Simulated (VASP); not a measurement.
# Nb2Pd5Pt (P1) in VASP: further runs

The runs below take Nb2Pd5Pt through single point, with PBE.

All numbers are computed with VASP 6.6.1; they aren't measurements. Logs are shortened: lines on timing, memory, paths and dates and some standing lists are left out, and cuts for length are marked.

## 1. The cell of the first run

The typed cell holds 8 atoms: a = 4.948 Å, b = 3.917 Å, c = 7.434 Å, α = 74.50°, β = 102.74°, γ = 111.17°.

## 2. Single point, PBE

INCAR

```
SYSTEM = Nb2Pd5Pt
PREC = Accurate ; ENCUT = 400
EDIFF = 1E-6 ; ISMEAR = 1
SIGMA = 0.15 ; LREAL = .FALSE.
LASPH = .TRUE. ; NELM = 120
ALGO = Normal ; ISIF = 2
LWAVE = .FALSE. ; LCHARG = .FALSE.
GGA = PE ; NBANDS = 53
GGA_COMPAT = .FALSE.
```

KPOINTS

```
Automatic mesh
0
G
  3 4 2
  0 0 0
```

POSCAR

```
Nb2Pd5Pt
1.0
   -1.8741110000      2.0219840000      4.1083650000
    3.9165430000      0.0492320000      0.0586190000
    1.9725750000      5.9466670000     -4.0011840000
Nb Pt Pd
2 1 5
Direct
    0.9764318691      0.9594627139      0.9875932376
    0.4937942408      0.0002149887      0.4823351234
    0.1554540656      0.2884809106      0.6378973086
    0.6319749204      0.2293325577      0.1380811002
    0.3562022006      0.7684712473      0.8730612414
    0.8764299702      0.7499519964      0.3784316469
    0.2445271025      0.4637152145      0.2515865583
    0.7378528643      0.5016026079      0.7484090524
```

Potentials or basis: VASP PAW PBE potentials, release 64 (Nb_sv, Pt, Pd).

Started as:

```sh
cat potpaw_PBE.64/Nb_sv/POTCAR potpaw_PBE.64/Pt/POTCAR potpaw_PBE.64/Pd/POTCAR > POTCAR
mpirun -np 1 vasp_std > vasp.out
```

OUTCAR:

```text
SYSTEM = Nb2Pd5Pt
   PREC = Accurate
   ENCUT = 400
   EDIFF = 1E-6
   ISMEAR = 1
   LREAL = .FALSE.
   LASPH = .TRUE.
   NELM = 120
   ISIF = 2
   GGA = PE

 ion  position               nearest neighbor table
   1  0.976  0.959  0.988-   5 2.62   8 2.65   3 2.76   8 2.82   4 2.82   4 2.84   7 2.84   5 2.87
                             6 2.90   7 2.92   5 3.04   4 3.07
   2  0.494  0.000  0.482-   7 2.60   4 2.63   6 2.74   3 2.77   8 2.79   7 2.83   6 2.84   6 2.87
                             3 2.89   8 2.92   5 2.96   3 3.11
   3  0.155  0.288  0.638-   5 2.64   5 2.69   8 2.69   1 2.76   6 2.77   2 2.77   8 2.83   7 2.86
                             2 2.89   6 3.00   8 3.04   2 3.11
   4  0.632  0.229  0.138-   2 2.63   6 2.66   7 2.76   5 2.82   1 2.82   7 2.83   6 2.83   1 2.84
                             8 2.90   7 2.93   5 2.98   1 3.07
   5  0.356  0.768  0.873-   1 2.62   3 2.64   3 2.69   4 2.82   7 2.84   8 2.85   1 2.87   8 2.87
                             8 2.88   2 2.96   4 2.98   1 3.04
   6  0.876  0.750  0.378-   4 2.66   2 2.74   3 2.77   7 2.77   8 2.81   4 2.83   2 2.84   2 2.87
                             7 2.87   1 2.90   7 2.94   3 3.00
   7  0.245  0.464  0.252-   2 2.60   4 2.76   6 2.77   2 2.83   4 2.83   1 2.84   5 2.84   3 2.86
                             6 2.87   1 2.92   4 2.93   6 2.94
   8  0.738  0.502  0.748-   1 2.65   3 2.69   2 2.79   6 2.81   1 2.82   3 2.83   5 2.85   5 2.87
                             5 2.88   4 2.90   2 2.92   3 3.04

  LATTYP: Found a triclinic cell.
 ALAT       =    11.8691700973
 B/A-ratio  =     0.6181118847
 C/A-ratio  =     1.2298713651
 COS(alpha) =     0.0029032462
 COS(beta)  =     0.5929013781
 COS(gamma) =     0.8006494093

  Lattice vectors:

 A1 = (  -7.7632290000,  -3.9739150000,   8.0509300000)
 A2 = (  -5.7906540000,   1.9727520000,   4.0497460000)
 A3 = (  -2.0710390000, -13.9153180000,   3.8940030000)

Analysis of symmetry for initial positions (statically):
=====================================================================
 Subroutine PRICEL returns:
 Original cell was already a primitive cell.

 Routine SETGRP: Setting up the symmetry group for a
 triclinic supercell.

 Subroutine GETGRP returns: Found  1 space group operations
 (whereof  1 operations were pure point group operations)
 out of a pool of  2 trial point group operations.

The static configuration has the point symmetry C_1 .

Analysis of symmetry for dynamics (positions and initial velocities):
=====================================================================
 Subroutine PRICEL returns:
[... 117 lines left out ...]
   ISYM   =      2    0-nonsym 1-usesym 2-fastsym
   POTIM  = 0.5000    time-step for ionic-motion
   TEBEG  =    0.0;   TEEND  =   0.0 temperature during run
   PSTRESS=    0.0 pullay stress
   NELECT =      86.0000    total number of electrons
   NUPDOWN=      -1.0000    fix difference up-down
   EMIN   =  10.00;   EMAX   =-10.00  energy-range for DOS
   EFERMI =   0.00;   METHOD = LEGACY
   ISMEAR =     1;   SIGMA  =   0.15  broadening in eV -4-tet -1-fermi 0-gaus
   EFERMI_NEDOS =   21; number of points for ismear=-14 and -15
   IALGO  =     38    algorithm
   IMIX   =      4    mixing-type and parameters
     AMIX     =   0.40;   BMIX     =  1.00
     AMIX_MAG =   1.60;   BMIX_MAG =  1.00
  volume/ion in A,a.u.               =      16.03       108.17
  Fermi-wavevector in a.u.,A,eV,Ry     =   1.432999  2.707975 27.939364  2.053485
  Thomas-Fermi vector in A             =   2.552565
   LORBIT       =      0    0 simple, 1 ext, 2 COOP (PROOUT), +10 PAW based schemes
   GGA     = PE    functional components
   LHFCALC =     F    Hartree Fock is set to
   AEXX    =    0.0000 exact exchange contribution
   IVDW    =     0    specifies the selected vdW correction
   LEPSILON=     F    determine dielectric tensor
   LRPA    =     F    only Hartree local field effects (RPA)
 non-spin polarized calculation
 Methfessel and Paxton  Order N= 1 SIGMA  =   0.15
  energy-cutoff  :      400.00
  volume of cell :      128.23
 maximum number of plane-waves:      2349
   NGX = 17   NGY = 13   NGZ = 25

 number of electron      85.9999999 magnetization

 Free energy of the ion-electron system (eV)
  ---------------------------------------------------
  ext. energy  EPLUGINS =         0.00000000
  ---------------------------------------------------
  free energy    TOTEN  =       -55.86512739 eV

  energy without entropy =      -55.86193772  energy(sigma->0) =      -55.86406417

 E-fermi :  10.5886     XC(G=0): -12.8704

 val. band max:       10.5884365304   @ k =   0.3333   0.2500   0.5000
 cond. band min:      10.6174306183   @ k =  -0.0000   0.2500   0.5000
 fundamental gap:      0.0289940878
 Fermi energy:        10.5886274323

 k-point     1 :       0.0000    0.0000    0.0000
  band No.  band energies     occupation
      1     -45.3025      2.00000
      2     -45.2568      2.00000
      3     -21.3444      2.00000
      4     -21.3076      2.00000
      5     -21.2948      2.00000
      6     -21.2776      2.00000
[... 773 lines left out ...]
     52      13.0301     -0.00000
     53      13.1963     -0.00000

------------------------ aborting loop because EDIFF is reached ----------------------------------------

  FORCE on cell =-STRESS in cart. coord.  units (eV):
  Direction    XX          YY          ZZ          XY          YZ          ZX
  --------------------------------------------------------------------------------------
  -------------------------------------------------------------------------------------
  Total       -0.6199923     -1.0895914     -3.2394305     -2.6823464     -1.0552507     -2.2325109
  in kB       -7.7466034    -13.6140935    -40.4756396    -33.5150539    -13.1850173    -27.8945044
  external PRESSURE =     -20.6121122 kB  Pullay stress =       0.0000000 kB

 VOLUME and BASIS-vectors are now :
 -----------------------------------------------------------------------------
  energy-cutoff  :      400.00
  volume of cell :      128.23
      direct lattice vectors                 reciprocal lattice vectors
    -1.874111000  2.021984000  4.108365000    -0.004254692  0.123111512  0.180874077
     3.916543000  0.049232000  0.058619000     0.253620188 -0.004721211  0.118017410
     1.972575000  5.946667000 -4.001184000    -0.000653023  0.126340171 -0.062477809

 POSITION                                       TOTAL-FORCE (eV/Angst)
 -----------------------------------------------------------------------------------
      3.87594      7.89445      0.11624         0.914022      0.615379     -0.111092
      0.02686      3.86674      0.09879         0.137183      1.065426     -0.672482
      2.09681      4.12189     -1.89677        -0.635594     -1.723818     -0.386166
     -0.01383      2.11026      2.05734         0.335235     -1.149149      0.298933
      4.06437      5.94987     -1.98482        -0.968627      0.938834      0.308980
      2.04118      4.05946      2.13048        -0.415734      0.103445      0.112275
      1.85416      2.01336      0.02514         0.725963     -0.251436      0.118327
      2.05802      5.96716      0.06625        -0.092449      0.401320      0.331223
 -----------------------------------------------------------------------------------
    total drift:                               -0.000226     -0.000941      0.000155

  FREE ENERGIE OF THE ION-ELECTRON SYSTEM (eV)
  ---------------------------------------------------
  free  energy   TOTEN  =       -55.8651273935 eV

  energy  without entropy=      -55.8619377198  energy(sigma->0) =      -55.86406417
```

stdout:

```text
POSCAR found type information on POSCAR NbPtPd
 POSCAR found :  3 types and       8 ions
 scaLAPACK will be used
 LDA part: xc-table for (Slater+PW92), standard interpolation
 POSCAR, INCAR and KPOINTS ok, starting setup
 FFT: planning ... GRIDC
 FFT: planning ... GRID_SOFT
 FFT: planning ... GRID
 WAVECAR not read
 entering main loop
```

Wall time 1.7 min (1 thread of Intel Xeon (Emerald Rapids), shared host); peak memory 0.23 GiB.

What came out:

```yaml
Free_energy: -55.8651 eV
Pressure: -2.1 GPa
Largest_force: 1.877 eV/Å
Band_gap_on_the_k_mesh: zero (bands 43 and 44 overlap by 0.50 eV)
```

Forces on the atoms (eV/Å):
```
Nb   0.914  0.615 -0.111
Nb   0.137  1.065 -0.672
Pt  -0.636 -1.724 -0.386
Pd   0.335 -1.149  0.299
Pd  -0.969  0.939  0.309
Pd  -0.416  0.103  0.112
Pd   0.726 -0.251  0.118
Pd  -0.092  0.401  0.331
```

Levels at points of the mesh, in eV from the Fermi level:
```tsv
k point	band 40	band 41	band 42	band 43	band 44	band 45	band 46	band 47
(0.00, 0.00, 0.00)	-0.87	-0.51	-0.26	0.08	0.59	0.95	1.00	1.12
(0.00, 0.50, 0.00)	-1.12	-0.84	-0.68	-0.06	0.48	0.71	0.89	0.94
(0.00, 0.00, 0.50)	-0.92	-0.88	-0.65	0.32	0.42	0.81	0.98	1.11
(0.00, 0.50, 0.50)	-1.37	-0.96	-0.92	-0.36	-0.18	0.45	0.76	0.97
```

Caveat: the k points lie up to 0.46 Å⁻¹ apart, too coarse for converged energies and pressures of a metal; spin-orbit coupling is left out, which moves the levels of the heavy elements; forces of over 1 eV/Å act on the atoms, so gaps and moduli don't describe the material at rest.

## 3. Single point, PBE

This run uses another cell than the first one, of 16.33 Å³/atom.

INCAR

```
SYSTEM = Nb2Pd5Pt
  ALGO = Normal
  EDIFF = 1E-6
  ENCUT = 400
  GGA = PE
  GGA_COMPAT = .FALSE.
  ISIF = 2
  ISMEAR = 1
  LASPH = .TRUE.
  LCHARG = .FALSE.
  LREAL = .FALSE.
  LWAVE = .FALSE.
  NBANDS = 53
  NELM = 120
  PREC = Accurate
  SIGMA = 0.15
```

KPOINTS

```
k-points
0
G
  3 4 2
  0 0 0
```

POSCAR

```
Nb2Pd5Pt
1.0
   -1.8856300000      2.0344100000      4.1336150000
    3.9406130000      0.0495340000      0.0589790000
    1.9846980000      5.9832140000     -4.0257750000
Nb Pt Pd
2 1 5
Direct
    0.9764002716      0.9341435098      0.9835131518
    0.4974363210      0.0216869679      0.4668140454
    0.1593176369      0.2772677255      0.6436638280
    0.6337693313      0.2535044651      0.1433318689
    0.3390431800      0.7765554600      0.8685066698
    0.8704386710      0.7383260389      0.3717503036
    0.2467875270      0.4729376423      0.2557783315
    0.7363682939      0.5033615013      0.7539375109
```

Potentials or basis: VASP PAW PBE potentials, release 64 (Nb_sv, Pt, Pd).

Started as:

```sh
cat potpaw_PBE.64/Nb_sv/POTCAR potpaw_PBE.64/Pt/POTCAR potpaw_PBE.64/Pd/POTCAR > POTCAR
mpirun -np 1 vasp_std > vasp.out
```

Run time: 93 s. Hardware: 1 thread of Intel Xeon (Emerald Rapids), shared host; peak memory 0.23 GiB.

It converged, with:

```yaml
Free_energy: -55.0747 eV
Pressure: -1.4 GPa
Largest_force: 2.877 eV/Å
Band_gap_on_the_k_mesh: zero (bands 43 and 44 overlap by 0.46 eV)
```

Forces in eV/Å, atoms in the order of the input:
```
Nb   1.969  0.717 -0.584
Nb  -0.428  1.989 -1.552
Pt   0.487 -2.700 -0.152
Pd  -0.761 -1.916  0.686
Pd  -1.991  1.882  0.878
Pd   0.343  0.677  0.169
Pd   0.729 -0.503  0.075
Pd  -0.348 -0.147  0.479
```

Stress tensor (GPa, compression positive):
```
 0.04 -3.65 -3.09
-3.65 -0.93 -1.69
-3.09 -1.69 -3.42
```

Levels at points of the mesh, in eV from the Fermi level:
```csv
k point,band 40,band 41,band 42,band 43,band 44,band 45,band 46,band 47
"(0.00, 0.00, 0.00)",-0.84,-0.55,-0.35,0.19,0.60,0.87,0.97,1.16
"(0.00, 0.50, 0.00)",-1.09,-0.82,-0.76,-0.11,0.35,0.75,0.78,0.96
"(0.00, 0.00, 0.50)",-0.97,-0.73,-0.57,0.29,0.42,0.71,1.09,1.09
"(0.00, 0.50, 0.50)",-1.31,-1.04,-0.86,-0.47,-0.17,0.40,0.68,0.92
```

Caveat: the k points lie up to 0.46 Å⁻¹ apart; spin-orbit coupling is left out, which moves the levels of the heavy elements; forces of over 1 eV/Å act on the atoms, so gaps and moduli don't describe the material at rest.

[end of part 1 of 2]

The gap in the log of VASP goes by the Fermi energy; the results here count the filled bands.